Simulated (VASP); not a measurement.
Write the native input for VASP 6.6.1 that does the following.

* Task: single point
* Functional: PBE
* Potentials or basis: VASP PAW PBE potentials, release 64 (Al, Nb_sv, Ga_d)
* Cutoff: 500 eV
* k mesh: 4 × 4 × 3
* Occupations: gaussian, width 0.2 eV
* Spin: no spin polarisation
* Dipole correction: no
* Further INCAR settings: ALGO = Normal; EDIFF = 1e-06; NBANDS = 34

The structure of NbAl4Ga2 lies in POSCAR:

```
NbAl4Ga2
1.0
    4.5132288232      0.0000000027      0.0000000000
   -2.2566144140      3.9085708126      0.0000000000
    0.0000000000      0.0000000000      7.9870550551
Al Nb Ga
4 1 2
Direct
    0.0000000000      0.0000000000      0.3418129372
    0.0000000000      0.0000000000      0.6581870628
    0.3333333333      0.6666666667      0.7748280152
    0.6666666667      0.3333333333      0.2251719848
    0.0000000000      0.0000000000      0.0000000000
    0.3333333333      0.6666666667      0.1210408256
    0.6666666667      0.3333333333      0.8789591744
```

The cell was generated, and may not be a known phase.

These files were run (other wordings do the same):

INCAR

```
  ALGO = Normal
  EDIFF = 1E-6
  ENCUT = 500
  GGA = PE
  GGA_COMPAT = F
  ISIF = 2
  ISMEAR = 0
  LASPH = T
  LCHARG = F
  LREAL = F
  LWAVE = F
  NBANDS = 34
  NELM = 120
  PREC = Accurate
  SIGMA = 0.2
```

KPOINTS

```
k-points
0
Gamma
  4 4 3
```

Potentials or basis: VASP PAW PBE potentials, release 64 (Al, Nb_sv, Ga_d).

Run with:

```console
$ cat potpaw_PBE.64/Al/POTCAR potpaw_PBE.64/Nb_sv/POTCAR potpaw_PBE.64/Ga_d/POTCAR > POTCAR
$ mpirun -np 1 vasp_std > vasp.out
```

Results of the run:

The pressure is 0.4 GPa. The largest force is 0.040 eV/Å and the band gap on the k mesh is zero (an odd number of electrons rules out a gap without spin polarisation).

Caveat: the k points lie up to 0.40 Å⁻¹ apart, too coarse for converged energies and pressures of a metal.

It took 49 s on 1 thread of Intel Xeon 8481C, on a shared host, peak memory 0.27 GiB.
